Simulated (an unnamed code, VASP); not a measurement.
## Two plane-wave programs on BiB

```xyz
2
Lattice="0.0000 2.7449 2.7449 2.6049 0.0000 2.7449 2.6049 2.7449 0.0000" Properties=species:S:1:pos:R:3 pbc="T T T"
B     0.0000    0.0000    0.0000
Bi    1.3024    1.3724    1.3724
```

Change from the starting cell: uniaxial_x strain -5.1%.

Alike in both runs: task single point; functional HSE06; k mesh 6 × 6 × 6; occupations fermi-dirac, width 0.02 eV; no spin polarisation.

```csv
,VASP,unnamed code
version,VASP 6.6.1,unnamed code
potentials or method,"VASP PAW PBE potentials, release 64 (B, Bi_d)","plane waves, PAW"
plane-wave cutoff (eV),520,420
valence electrons in the cell,18,18
```

```csv
,VASP,unnamed code,unnamed code less VASP
pressure (GPa),2.8,2.8,+0.02
"traceless stress, the component that is largest in VASP (GPa)",3.48,3.48,-0.002
```

The unnamed code's warnings: stress exchange threshold loose, stress scf threshold loose.

Spin-orbit coupling is off throughout.
